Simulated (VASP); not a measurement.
# ZnSe (Stilleite) (F-43m) in VASP: notebook

ZnSe (Stilleite) is run at these levels: PBEsol, PBE, BLYP+D4; tasks: elastic constants, dielectric tensor.

All numbers are computed with VASP 6.6.1; they aren't measurements. Logs are shortened: lines on timing, memory, paths and dates and some standing lists are left out, and cuts for length are marked.

## (1) The cell of the first run

The structure is cubic, space group F-43m (No. 216). The conventional cell has a = 5.668 Å, b = 5.668 Å, c = 5.668 Å, α = 90.00°, β = 90.00°, γ = 90.00°. Within 3.2 Å of Se (site symmetry -43m) lie 4 Zn at 2.45 Å. Zn (site symmetry -43m) has 4 Se at 2.45 Å within 3.2 Å.

## (2) Elastic constants, PBEsol

File INCAR:

```
SYSTEM = ZnSe
PREC = Accurate
ENCUT = 600
EDIFF = 1E-8
ISMEAR = -1
SIGMA = 0.05
LREAL = .False.
LASPH = .True.
NELM = 80
ALGO = Normal
ISIF = 3
LWAVE = .False.
LCHARG = .True.
GGA = PS
IBRION = 6
NFREE = 2
POTIM = 0.015
NSW = 1
```

File KPOINTS:

```
regular mesh
0
Gamma
  6 6 6
  0 0 0
```

File POSCAR:

```
ZnSe
1.0
    0.0000000000      2.8338000000      2.8338000000
    2.8338000000      0.0000000000      2.8338000000
    2.8338000000      2.8338000000      0.0000000000
Se Zn
1 1
Direct
    0.7500000000      0.7500000000      0.7500000000
    0.0000000000      0.0000000000      0.0000000000
```

Potentials or basis: VASP PAW PBE potentials, release 64 (Se, Zn).

Launch:

```
cat potpaw_PBE.64/Se/POTCAR potpaw_PBE.64/Zn/POTCAR > POTCAR
mpirun -np 1 vasp_std > vasp.out
```

OUTCAR:

```text
SYSTEM = ZnSe
   PREC = Accurate
   ENCUT = 600
   EDIFF = 1E-8
   ISMEAR = -1
   LREAL = .False.
   LASPH = .True.
   NELM = 80
   ISIF = 3
   GGA = PS
   IBRION = 6
   NFREE = 2
   POTIM = 0.015
   NSW = 1

 ion  position               nearest neighbor table
   1  0.750  0.750  0.750-   2 2.45   2 2.45   2 2.45   2 2.45
   2  0.000  0.000  0.000-   1 2.45   1 2.45   1 2.45   1 2.45

  LATTYP: Found a face centered cubic cell.
 ALAT       =     5.6676000000

  Lattice vectors:

 A1 = (   0.0000000000,   2.8338000000,   2.8338000000)
 A2 = (   2.8338000000,   0.0000000000,   2.8338000000)
 A3 = (   2.8338000000,   2.8338000000,   0.0000000000)

Analysis of symmetry for initial positions (statically):
=====================================================================
 Subroutine PRICEL returns:
 Original cell was already a primitive cell.

 Routine SETGRP: Setting up the symmetry group for a
 face centered cubic supercell.

 Subroutine GETGRP returns: Found 24 space group operations
 (whereof 24 operations were pure point group operations)
 out of a pool of 48 trial point group operations.

The static configuration has the point symmetry T_d .

Analysis of symmetry for dynamics (positions and initial velocities):
=====================================================================
 Subroutine PRICEL returns:
 Original cell was already a primitive cell.

 Routine SETGRP: Setting up the symmetry group for a
 face centered cubic supercell.

 Subroutine GETGRP returns: Found 24 space group operations
 (whereof 24 operations were pure point group operations)
 out of a pool of 48 trial point group operations.

The dynamic configuration has the point symmetry T_d .

 Subroutine INISYM returns: Found 24 space group operations
 (whereof 24 operations are pure point group operations),
 and found     1 'primitive' translations

----------------------------------------------------------------------------------------

                                     Primitive cell

  volume of cell :      45.5132

  direct lattice vectors                    reciprocal lattice vectors
     0.000000000  2.833800000  2.833800000    -0.176441527  0.176441527  0.176441527
     2.833800000  0.000000000  2.833800000     0.176441527 -0.176441527  0.176441527
     2.833800000  2.833800000  0.000000000     0.176441527  0.176441527 -0.176441527

  length of vectors
     4.007598393  4.007598393  4.007598393     0.305605690  0.305605690  0.305605690

  position of ions in fractional coordinates (direct lattice)
     0.750000000  0.750000000  0.750000000
     0.000000000  0.000000000  0.000000000

  ion indices of the primitive-cell ions
   primitive index   ion index
                 1           1
                 2           2

----------------------------------------------------------------------------------------

 KPOINTS: regular mesh

Automatic generation of k-mesh.
 Grid dimensions read from file:
 generate k-points for:    6    6    6

 Generating k-lattice:

  Cartesian coordinates                     Fractional coordinates (reciprocal lattice)
    -0.029406921  0.029406921  0.029406921     0.166666667  0.000000000  0.000000000
     0.029406921 -0.029406921  0.029406921     0.000000000  0.166666667  0.000000000
     0.029406921  0.029406921 -0.029406921     0.000000000  0.000000000  0.166666667

  Length of vectors
     0.050934282  0.050934282  0.050934282

  Shift w.r.t. Gamma in fractional coordinates (k-lattice)
     0.000000000  0.000000000  0.000000000

 Subroutine IBZKPT returns following result:
 ===========================================

 Found     16 irreducible k-points:

 Following reciprocal coordinates:
            Coordinates               Weight
  0.000000  0.000000  0.000000      1.000000
  0.166667  0.000000  0.000000      8.000000
  0.333333  0.000000  0.000000      8.000000
  0.500000  0.000000  0.000000      4.000000
  0.166667  0.166667  0.000000      6.000000
  0.333333  0.166667  0.000000     24.000000
[... 8 lines left out ...]
 -0.333333  0.333333  0.166667     24.000000
 -0.333333  0.500000  0.166667     12.000000
[... 41 lines left out ...]
  Thomas-Fermi vector in A             =   2.337476
   LORBIT       =      0    0 simple, 1 ext, 2 COOP (PROOUT), +10 PAW based schemes
   GGA     = PS    functional components
   LHFCALC =     F    Hartree Fock is set to
   AEXX    =    0.0000 exact exchange contribution
   IVDW    =     0    specifies the selected vdW correction
   LEPSILON=     F    determine dielectric tensor
   LRPA    =     F    only Hartree local field effects (RPA)
 finite differences with symmetry
 non-spin polarized calculation
  energy-cutoff  :      600.00
  volume of cell :       45.51
 maximum number of plane-waves:      1536
   NGX = 17   NGY = 17   NGZ = 17

--------------------------------------- Ionic step        1  -------------------------------------------

 number of electron      17.9999991 magnetization

 Free energy of the ion-electron system (eV)
  ---------------------------------------------------
  ext. energy  EPLUGINS =         0.00000000
  ---------------------------------------------------
  free energy    TOTEN  =        -6.76565236 eV

  energy without entropy =       -6.76565218  energy(sigma->0) =       -6.76565227

------------------------ aborting loop because EDIFF is reached ----------------------------------------

  FORCE on cell =-STRESS in cart. coord.  units (eV):
  Direction    XX          YY          ZZ          XY          YZ          ZX
  --------------------------------------------------------------------------------------
  -------------------------------------------------------------------------------------
  Total       -0.2494029     -0.2494029     -0.2494029     -0.0000000      0.0000000     -0.0000000
  in kB       -8.7795957     -8.7795957     -8.7795957     -0.0000000      0.0000000     -0.0000000
  external PRESSURE =      -8.7795957 kB  Pullay stress =       0.0000000 kB
[... 89 lines left out ...]
  FREE ENERGIE OF THE ION-ELECTRON SYSTEM (eV)
  ---------------------------------------------------
  free  energy   TOTEN  =        -6.7666507512 eV

  energy  without entropy=       -6.7666506444  energy(sigma->0) =       -6.76665070

[... ionic steps 4 to 14 ...]

--------------------------------------- Ionic step       15  -------------------------------------------

 number of electron      17.9999991 magnetization

------------------------ aborting loop because EDIFF is reached ----------------------------------------
[... 67 lines left out ...]
--------------------------------------- Ionic step       17  -------------------------------------------

 number of electron      17.9999996 magnetization

 Free energy of the ion-electron system (eV)
  ---------------------------------------------------
  ext. energy  EPLUGINS =         0.00000000
  ---------------------------------------------------
  free energy    TOTEN  =        -6.76504293 eV

  energy without entropy =       -6.76504276  energy(sigma->0) =       -6.76504284

 E-fermi :   2.1056     XC(G=0):  -9.5245

 val. band max:        1.5088286268   @ k =   0.0000   0.0000   0.0000
 cond. band min:       2.6610077095   @ k =   0.0000   0.0000   0.0000
 fundamental gap:      1.1521790828
 Fermi energy:         2.1056107989

 k-point     1 :       0.0000    0.0000    0.0000
  band No.  band energies     occupation
      1     -11.7938      2.00000
      2      -5.0769      2.00000
      3      -5.0684      2.00000
      4      -5.0599      2.00000
      5      -4.6973      2.00000
      6      -4.6972      2.00000
      7       1.4740      1.99999
      8       1.4921      1.99999
      9       1.5088      1.99999
     10       2.6610      0.00003
     11       7.2098      0.00000
     12       7.2208      0.00000
     13       7.2334      0.00000
[... 354 lines left out ...]
  band No.  band energies     occupation
      1     -10.9370      2.00000
      2      -4.9841      2.00000
      3      -4.9478      2.00000
      4      -4.7472      2.00000
      5      -4.6756      2.00000
      6      -4.5590      2.00000
      7      -3.4066      2.00000
      8      -0.4183      2.00000
      9       0.2108      2.00000
     10       5.0341      0.00000
     11       7.1294      0.00000
     12       8.7600      0.00000
     13       9.3921      0.00000

 [... further k-points ...]

------------------------ aborting loop because EDIFF is reached ----------------------------------------

  FORCE on cell =-STRESS in cart. coord.  units (eV):
  Direction    XX          YY          ZZ          XY          YZ          ZX
  --------------------------------------------------------------------------------------
  -------------------------------------------------------------------------------------
  Total       -0.2487752     -0.2466355     -0.2466355      0.0000000      0.0781237      0.0000000
  in kB       -8.7575003     -8.6821757     -8.6821757      0.0000000      2.7501472      0.0000000
  external PRESSURE =      -8.7072839 kB  Pullay stress =       0.0000000 kB
[... 17 lines left out ...]
  FREE ENERGIE OF THE ION-ELECTRON SYSTEM (eV)
  ---------------------------------------------------
  free  energy   TOTEN  =        -6.7650429329 eV

  energy  without entropy=       -6.7650427560  energy(sigma->0) =       -6.76504284

 INTERNAL STRAIN TENSORS FROM STRAINED CELLS
 ============================================

 INTERNAL STRAIN TENSOR FOR ION    1 for displacements in x,y,z  (eV/Angst):
          X           Y           Z          XY          YZ          ZX
  --------------------------------------------------------------------------------
  x     0.00000     0.00000     0.00000    -0.00000     5.21438     0.00000
  y     0.00000     0.00000     0.00000    -0.00000    -0.00000     5.21449
  z     0.00000     0.00000    -0.00000     5.21453    -0.00000    -0.00000

 INTERNAL STRAIN TENSORS FROM DISPLACED ATOMS
 ============================================

 INTERNAL STRAIN TENSOR FOR ION    1 for displacements in x,y,z  (eV/Angst):
          X           Y           Z          XY          YZ          ZX
  --------------------------------------------------------------------------------
  x    -0.00000    -0.00000    -0.00000     0.00000     5.20582     0.00000
  y    -0.00000    -0.00000    -0.00000     0.00000     0.00000     5.20582
  z    -0.00000    -0.00000    -0.00000     5.20582     0.00000     0.00000

 INTERNAL STRAIN TENSOR FOR ION    2 for displacements in x,y,z  (eV/Angst):
          X           Y           Z          XY          YZ          ZX
  --------------------------------------------------------------------------------
  x     0.00000     0.00000     0.00000     0.00000    -5.20835     0.00000
  y     0.00000     0.00000     0.00000     0.00000     0.00000    -5.20835
  z     0.00000     0.00000     0.00000    -5.20835     0.00000     0.00000

 Eigenvectors and eigenvalues of the dynamical matrix
 ----------------------------------------------------

   1 f  =    6.108778 THz    38.382586 2PiTHz  203.766908 cm-1    25.263865 meV
             X         Y         Z           dx          dy          dz
      4.250700  4.250700  4.250700    -0.597493    0.165668   -0.262984
      0.000000  0.000000  0.000000     0.655764   -0.181825    0.288632
[... 21 lines left out ...]
   6 f/i=    0.003731 THz     0.023445 2PiTHz    0.124464 cm-1     0.015432 meV
             X         Y         Z           dx          dy          dz
      4.250700  4.250700  4.250700     0.724470   -0.144931   -0.023113
      0.000000  0.000000  0.000000     0.660093   -0.132052   -0.021059

--------------------------------------------------------------------------------------------------------

 ELASTIC MODULI CONTR FROM IONIC RELAXATION (kBar)
 Direction    XX          YY          ZZ          XY          YZ          ZX
 --------------------------------------------------------------------------------
 XX          -0.0000     -0.0000     -0.0000      0.0000      0.0000      0.0000
 YY          -0.0000     -0.0000     -0.0000      0.0000      0.0000      0.0000
 ZZ          -0.0000     -0.0000     -0.0000      0.0000      0.0000      0.0000
 XY           0.0000      0.0000      0.0000   -174.7443     -0.0000      0.0000
 YZ           0.0000      0.0000      0.0000     -0.0000   -174.7443      0.0000
 ZX           0.0000      0.0000      0.0000      0.0000      0.0000   -174.7443
 --------------------------------------------------------------------------------

 TOTAL ELASTIC MODULI (kBar)
 Direction    XX          YY          ZZ          XY          YZ          ZX
 --------------------------------------------------------------------------------
 XX         859.7899    497.4656    497.4656     -0.0000      0.0000      0.0000
 YY         497.4656    859.7899    497.4656      0.0000      0.0000      0.0000
 ZZ         497.4656    497.4656    859.7899      0.0000      0.0000     -0.0000
 XY          -0.0000      0.0000      0.0000    390.4946     -0.0000      0.0000
 YZ           0.0000      0.0000      0.0000     -0.0000    390.4946      0.0000
 ZX           0.0000      0.0000     -0.0000      0.0000      0.0000    390.4946
 --------------------------------------------------------------------------------
```

Wall time 4.9 min (1 thread of Intel Xeon Platinum 8488C (Sapphire Rapids), shared host); peak memory 0.24 GiB.

What came out:

```yaml
Elastic_constants_C11_C12_C44: 85, 49, 39 GPa
Voigt_bulk_modulus: 61 GPa
Highest_phonon_frequency_at_Γ_LO-TO_splitting_left_out: 204 cm⁻¹
```

Phonon frequencies in cm⁻¹ (negative: imaginary):
```
              q point        frequencies
(0.000, 0.000, 0.000)  0 0 0 204 204 204
```

Elastic tensor in Voigt notation (GPa, in the Cartesian axes of the cell as first typed):
```
85 49 49  0  0  0
49 85 49  0  0  0
49 49 85  0  0  0
 0  0  0 39  0  0
 0  0  0  0 39  0
 0  0  0  0  0 39
```

Clamped-ion elastic tensor (GPa):
```
85 49 49  0  0  0
49 85 49  0  0  0
49 49 85  0  0  0
 0  0  0 57  0  0
 0  0  0  0 57  0
 0  0  0  0  0 57
```

Note on the elastic constants: the cell is under a tension of 0.88 GPa (a pressure of −0.88 GPa), the mean of the first three numbers on OUTCAR's first "in kB" line. By the convention of its IBRION = 6 tables, VASP leaves the pressure out of the nine constants of the upper-left block (C11, C12, …, C33). The slopes of stress against strain, which give the moduli and decide stability, include it. So 0.88 GPa was taken from those nine, and the others, such as C44, are unchanged. That makes C11 85 GPa in place of 86, and the Voigt bulk modulus 61 GPa in place of 62. The table in the OUTCAR excerpt is as VASP printed it.

Caveat: the PAW data sets were made with another functional, which shifts forces and pressure a little.

## (3) Elastic constants, PBE

File INCAR:

```
  PREC = Accurate
  ENCUT = 600
  EDIFF = 1E-8
  ISMEAR = -1
  SIGMA = 0.05
  LREAL = False
  LASPH = True
  NELM = 80
  ALGO = Normal
  ISIF = 3
  LWAVE = False
  LCHARG = False
  GGA = PE
  NBANDS = 16
  IBRION = 6
  NFREE = 2
  POTIM = 0.015
  NSW = 1
```

File KPOINTS:

```
Automatic mesh
0
Gamma
  6 6 6
```

POSCAR is that of step 2.

Potentials or basis: VASP PAW PBE potentials, release 64 (Se, Zn).

Launch:

```
cat potpaw_PBE.64/Se/POTCAR potpaw_PBE.64/Zn/POTCAR > POTCAR
mpirun -np 1 vasp_std > vasp.out
```

Run time: 7.5 min. Hardware: 1 thread of Intel Xeon 6975P-C (Granite Rapids), shared host; peak memory 0.26 GiB.

Results (log left out):

| Item | Value |
| --- | --- |
| Elastic constants C11, C12, C44 | 90, 56, 38 GPa |
| Voigt bulk modulus | 67 GPa |
| Highest phonon frequency at Γ, LO-TO splitting left out | 208 cm⁻¹ |

Phonon frequencies in cm⁻¹ (negative: imaginary):
| q point | frequencies |
| --- | --- |
| (0.000, 0.000, 0.000) | 0 0 0 208 208 208 |

Elastic tensor in Voigt notation (GPa, in the Cartesian axes of the cell as first typed):
```
90 56 56  0  0  0
56 90 56  0  0  0
56 56 90  0  0  0
 0  0  0 38  0  0
 0  0  0  0 38  0
 0  0  0  0  0 38
```

Clamped-ion elastic tensor (GPa):
```
90 56 56  0  0  0
56 90 56  0  0  0
56 56 90  0  0  0
 0  0  0 59  0  0
 0  0  0  0 59  0
 0  0  0  0  0 59
```

Note on the elastic constants: here the cell is under a pressure of 2.3 GPa, so 2.3 GPa was added to the nine constants of the upper-left block (C11, C12, …, C33). That makes C11 90 GPa in place of 87, and the Voigt bulk modulus 67 GPa in place of 65.

Caveat: the cell is under stress, which shifts elastic constants.

(Continued in part 2 of 2.)
